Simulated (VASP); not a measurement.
Crystal: Te.

```xyz
3
Lattice="4.4540 0.0000 0.0000 -2.2270 3.8573 0.0000 0.0000 0.0000 5.9240" Properties=species:S:1:pos:R:3 pbc="T T T"
Te    1.1981    0.0000    1.9747
Te   -0.5991    1.0376    3.9493
Te    1.6279    2.8197    0.0000
```

- Program: VASP 6.6.1
- Task: relaxation of volume and atoms at fixed shape
- Functional: PBE
- Potentials or basis: VASP PAW PBE potentials, release 64 (Te)
- Cutoff: 500 eV
- k mesh: 5 × 5 × 4
- Occupations: fermi-dirac, width 0.05 eV
- Spin: no spin polarisation

At the start: pressure 1.5 GPa; volume 33.93 Å³/atom.

How do energy, volume and symmetry change on relaxing?

Over 7 steps the energy falls by 4.8 meV/atom and the volume is 35.16 Å³/atom (+3.6 %); space group P3_121 (No. 152, to 0.1 Å) before and after.

Step by step:
| step | energy change (eV) | largest force (eV/Å) | pressure (GPa) | volume (Å³) |
| --- | --- | --- | --- | --- |
| 1 | 0.0000 | 0.1408 | 1.48 | 101.78 |
| 2 | -0.0090 | 0.1222 | -0.77 | 106.46 |
| 3 | -0.0139 | 0.0286 | 0.02 | 104.67 |
| 4 | -0.0138 | 0.0317 | 0.00 | 104.73 |
| 5 | -0.0140 | 0.0281 | -0.01 | 104.80 |
| 6 | -0.0142 | 0.0170 | -0.02 | 105.03 |
| 7 | -0.0143 | 0.0057 | -0.03 | 105.49 |

Final structure:
```yaml
crystal:
  lattice:
    - [4.50748, 0.00000, 0.00000]
    - [-2.25374, 3.90359, 0.00000]
    - [0.00000, 0.00000, 5.99513]
  atoms:
    - { symbol: Te, position: [0.26710, 0.00000, 0.33333] }
    - { symbol: Te, position: [0.00000, 0.26710, 0.66667] }
    - { symbol: Te, position: [0.73290, 0.73290, 0.00000] }
```

Run time: the PBE cell relaxation behind this (3 atoms in its input) took 2.5 min (wall time) on one MPI rank of Intel Xeon 8259CL. Launch command: `mpirun -np 1 vasp_std > vasp.out`. The host was shared with other jobs.
